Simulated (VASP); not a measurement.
# NiN2 (I4/mmm) in VASP: single point with PBE

Aim: the single point of NiN2 with PBE.

Everything below comes from runs of VASP 6.6.1. Logs are shortened: lines on timing, memory, paths and dates and some standing lists are left out, and cuts for length are marked.

## 1. The cell of the first run

It takes space group I4/mmm (No. 139, tetragonal). Conventional cell: a = 3.393 Å, b = 3.393 Å, c = 4.393 Å, α = 90.00°, β = 90.00°, γ = 90.00°. Within 2.7 Å of Ni (site symmetry 4/mmm) lie 8 N at 2.02 Å. Within 2.7 Å of N (site symmetry -4m2) lie 4 Ni at 2.02 Å and 6 N at 2.20 to 2.40 Å.

## 2. Single point, PBE

Contents of INCAR:

```
SYSTEM = NiN2
PREC = Accurate ; ENCUT = 700
EDIFF = 1E-6 ; ISMEAR = 0
SIGMA = 0.1 ; LREAL = .FALSE.
LASPH = .TRUE. ; NELM = 120
ALGO = Normal ; ISIF = 2
LWAVE = .FALSE. ; LCHARG = .TRUE.
GGA = PE ; LELF = .TRUE.
LVHAR = .TRUE. ; NBANDS = 37
GGA_COMPAT = .FALSE.
```

Contents of KPOINTS:

```
regular mesh
0
G
  6 6 4
  0 0 0
```

Contents of POSCAR:

```
NiN2
1.0
    3.3929869501      0.0000000000      0.0000000000
    0.0000000000      3.3929869501      0.0000000000
    0.0000000000      0.0000000000      4.3934224639
Ni N
2 4
Direct
    0.0000000000      0.0000000000      0.0000000000
    0.5000000000      0.5000000000      0.5000000000
    0.0000000000      0.5000000000      0.2500148503
    0.0000000000      0.5000000000      0.7500148503
    0.5000000000      0.0000000000      0.2499851497
    0.5000000000      0.0000000000      0.7499851497
```

Potentials or basis: VASP PAW PBE potentials, release 64 (Ni_sv_GW, N).

Launch:

```sh
$ cat potpaw_PBE.64/Ni_sv_GW/POTCAR potpaw_PBE.64/N/POTCAR > POTCAR
$ mpirun -np 1 vasp_std > vasp.out
```

OUTCAR:

```text
SYSTEM = NiN2
   PREC = Accurate
   ENCUT = 700
   EDIFF = 1E-6
   ISMEAR = 0
   LREAL = .FALSE.
   LASPH = .TRUE.
   NELM = 120
   ISIF = 2
   GGA = PE

 ion  position               nearest neighbor table
   1  0.000  0.000  0.000-   4 2.02   5 2.02   4 2.02   5 2.02   3 2.02   3 2.02   6 2.02   6 2.02

   2  0.500  0.500  0.500-   3 2.02   6 2.02   6 2.02   3 2.02   5 2.02   5 2.02   4 2.02   4 2.02

   3  0.000  0.500  0.250-   2 2.02   2 2.02   1 2.02   1 2.02
   4  0.000  0.500  0.750-   1 2.02   1 2.02   2 2.02   2 2.02
   5  0.500  0.000  0.250-   1 2.02   1 2.02   2 2.02   2 2.02
   6  0.500  0.000  0.750-   2 2.02   2 2.02   1 2.02   1 2.02

  LATTYP: Found a simple tetragonal cell.
 ALAT       =     3.3929869501
 C/A-ratio  =     1.2948539233

  Lattice vectors:

 A1 = (   3.3929869501,   0.0000000000,   0.0000000000)
 A2 = (   0.0000000000,   3.3929869501,   0.0000000000)
 A3 = (   0.0000000000,   0.0000000000,   4.3934224639)

Analysis of symmetry for initial positions (statically):
=====================================================================
 Subroutine PRICEL returns:
 Original cell was already a primitive cell.

 Routine SETGRP: Setting up the symmetry group for a
 simple tetragonal supercell.

 Subroutine GETGRP returns: Found 16 space group operations
 (whereof  8 operations were pure point group operations)
 out of a pool of 16 trial point group operations.

The static configuration has the point symmetry D_2d.
 The point group associated with its full space group is D_4h.

Analysis of symmetry for dynamics (positions and initial velocities):
=====================================================================
 Subroutine PRICEL returns:
 Original cell was already a primitive cell.

 Routine SETGRP: Setting up the symmetry group for a
 simple tetragonal supercell.

 Subroutine GETGRP returns: Found 16 space group operations
 (whereof  8 operations were pure point group operations)
 out of a pool of 16 trial point group operations.

The dynamic configuration has the point symmetry D_2d.
 The point group associated with its full space group is D_4h.

 Subroutine INISYM returns: Found 16 space group operations
 (whereof  8 operations are pure point group operations),
 and found     1 'primitive' translations

[... 103 lines left out ...]
   LREAL  =      F    real-space projection
   EDIFFG = 0.1E-04   stopping-criterion for IOM
   NSW    =      0    number of steps for IOM
   IBRION =     -1    ionic relax: 0-MD 1-quasi-New 2-CG
   NFREE  =      0    steps in history (QN), initial steepest desc. (CG)
   ISIF   =      2    stress and relaxation
   ISYM   =      2    0-nonsym 1-usesym 2-fastsym
   POTIM  = 0.5000    time-step for ionic-motion
   TEBEG  =    0.0;   TEEND  =   0.0 temperature during run
   PSTRESS=    0.0 pullay stress
   NELECT =      56.0000    total number of electrons
   NUPDOWN=      -1.0000    fix difference up-down
   EMIN   =  10.00;   EMAX   =-10.00  energy-range for DOS
   EFERMI =   0.00;   METHOD = LEGACY
   ISMEAR =     0;   SIGMA  =   0.10  broadening in eV -4-tet -1-fermi 0-gaus
   EFERMI_NEDOS =   21; number of points for ismear=-14 and -15
   IALGO  =     38    algorithm
   IMIX   =      4    mixing-type and parameters
     AMIX     =   0.40;   BMIX     =  1.00
     AMIX_MAG =   1.60;   BMIX_MAG =  1.00
  volume/ion in A,a.u.               =       8.43        56.89
  Fermi-wavevector in a.u.,A,eV,Ry     =   1.693616  3.200471 39.026089  2.868337
  Thomas-Fermi vector in A             =   2.774990
   LORBIT       =      0    0 simple, 1 ext, 2 COOP (PROOUT), +10 PAW based schemes
   GGA     = PE    functional components
   LHFCALC =     F    Hartree Fock is set to
   AEXX    =    0.0000 exact exchange contribution
   IVDW    =     0    specifies the selected vdW correction
   LEPSILON=     F    determine dielectric tensor
   LRPA    =     F    only Hartree local field effects (RPA)
 non-spin polarized calculation
 Gauss-broadening in eV      SIGMA  =   0.10
  energy-cutoff  :      700.00
  volume of cell :       50.58
 maximum number of plane-waves:      2162
 NGX is ok and might be reduce to    30
   NGX = 15   NGY = 15   NGZ = 19

 number of electron      56.0000003 magnetization

 Free energy of the ion-electron system (eV)
  ---------------------------------------------------
  ext. energy  EPLUGINS =         0.00000000
  ---------------------------------------------------
  free energy    TOTEN  =       -37.88395317 eV

  energy without entropy =      -37.86512726  energy(sigma->0) =      -37.87454021

 E-fermi :   6.7917     XC(G=0): -12.9248

 val. band max:        6.7853518354   @ k =   0.5000   0.1667   0.5000
 cond. band min:       6.8029283784   @ k =   0.3333   0.1667   0.0000
 fundamental gap:      0.0175765430
 Fermi energy:         6.7917016143

 k-point     1 :       0.0000    0.0000    0.0000
  band No.  band energies     occupation
      1     -97.7867      2.00000
      2     -97.7861      2.00000
      3     -58.1824      2.00000
      4     -58.1824      2.00000
      5     -58.1777      2.00000
      6     -58.1777      2.00000
[... 949 lines left out ...]
     36      18.6646      0.00000
     37      19.6993      0.00000

 [... further k-points ...]

------------------------ aborting loop because EDIFF is reached ----------------------------------------

  FORCE on cell =-STRESS in cart. coord.  units (eV):
  Direction    XX          YY          ZZ          XY          YZ          ZX
  --------------------------------------------------------------------------------------
  -------------------------------------------------------------------------------------
  Total       -0.3574030     -0.3574030     -0.4803267      0.0000000      0.0000000      0.0000000
  in kB      -11.3214343    -11.3214343    -15.2152822      0.0000000      0.0000000      0.0000000
  external PRESSURE =     -12.6193836 kB  Pullay stress =       0.0000000 kB

 VOLUME and BASIS-vectors are now :
 -----------------------------------------------------------------------------
  energy-cutoff  :      700.00
  volume of cell :       50.58
      direct lattice vectors                 reciprocal lattice vectors
     3.392986950  0.000000000  0.000000000     0.294725566  0.000000000  0.000000000
     0.000000000  3.392986950  0.000000000     0.000000000  0.294725566  0.000000000
     0.000000000  0.000000000  4.393422464     0.000000000  0.000000000  0.227612985

 POSITION                                       TOTAL-FORCE (eV/Angst)
 -----------------------------------------------------------------------------------
      0.00000      0.00000      0.00000        -0.000000     -0.000000     -0.000000
      1.69649      1.69649      2.19671        -0.000000      0.000000     -0.000000
      0.00000      1.69649      1.09842         0.000000     -0.000000     -0.000349
      0.00000      1.69649      3.29513        -0.000000     -0.000000     -0.000349
      1.69649      0.00000      1.09829        -0.000000      0.000000      0.000349
      1.69649      0.00000      3.29500        -0.000000     -0.000000      0.000349
 -----------------------------------------------------------------------------------
    total drift:                                0.000000      0.000000      0.000000

  FREE ENERGIE OF THE ION-ELECTRON SYSTEM (eV)
  ---------------------------------------------------
  free  energy   TOTEN  =       -37.8839531665 eV

  energy  without entropy=      -37.8651272617  energy(sigma->0) =      -37.87454021
```

Run time: 95 s. Hardware: 1 thread of Intel Xeon Platinum 8488C (Sapphire Rapids), shared host; peak memory 0.23 GiB.

What came out:

* Free energy: -37.8840 eV
* Pressure: -1.3 GPa
* Band gap on the k mesh: zero (bands 28 and 29 overlap by 1.41 eV)

Caveat: the run has no spin polarisation. Spin polarisation is off, so any magnetic state and its effect on volume and gap are missing.
